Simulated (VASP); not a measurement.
Write the native input for VASP 6.6.1 that does the following.

```yaml
Task: single point
Functional: LDA
Potentials_or_basis: VASP PAW LDA potentials, release 64 (Mg, O)
Cutoff: 520 eV
k_mesh: 9 × 9 × 1
Occupations: gaussian, width 0.02 eV
Spin: no spin polarisation
Dipole_correction: yes
Further_INCAR_settings: ALGO = Normal; EDIFF = 1e-06; NBANDS = 11; NELMDL = -8
```

The structure of MgO lies in POSCAR:

```
MgO
1.0
    3.1660000000      0.0000000000      0.0000000000
   -1.5830000000      2.7418364284      0.0000000000
    0.0000000000      0.0000000000     28.0000000000
Mg O
1 1
Direct
    0.3333333333      0.6666666667      0.5153035714
    0.6666666667      0.3333333333      0.4846964286
```

The input as run:

INCAR

```
SYSTEM = MgO
ALGO     = Normal         ! electronic algorithm
DIPOL    = 0.5 0.5 0.500
EDIFF    = 1E-6           ! SCF threshold, eV
ENCUT    = 520            ! plane-wave cutoff, eV
GGA      = CA             ! functional
GGA_COMPAT= .False.      
IDIPOL   = 3            
ISIF     = 2              ! what is computed and relaxed
ISMEAR   = 0              ! smearing method
LASPH    = .True.         ! aspherical terms in the spheres
LCHARG   = .False.        ! write CHGCAR
LDIPOL   = .True.       
LREAL    = .False.        ! projectors in reciprocal space
LWAVE    = .False.        ! write WAVECAR
NBANDS   = 11             ! bands
NELM     = 120            ! most SCF steps
NELMDL   = -8           
PREC     = Accurate       ! precision mode
SIGMA    = 0.02           ! smearing width, eV
```

KPOINTS

```
k-points
0
Gamma
  9 9 1
  0 0 0
```

Potentials or basis: VASP PAW LDA potentials, release 64 (Mg, O).

Command:

```bash
$ cat potpaw_LDA.64/Mg/POTCAR potpaw_LDA.64/O/POTCAR > POTCAR
$ mpirun -np 1 vasp_std > vasp.out
```

Results of the run:

| Property | Result |
| --- | --- |
| Largest force | 4.237 eV/Å |
| Band gap on the k mesh | 0.37 eV |

Caveat: semilocal functionals underestimate gaps, and a narrow one can read as zero.

It took 48 s on 1 thread of Intel Xeon 8481C, on a shared host, peak memory 0.27 GiB.
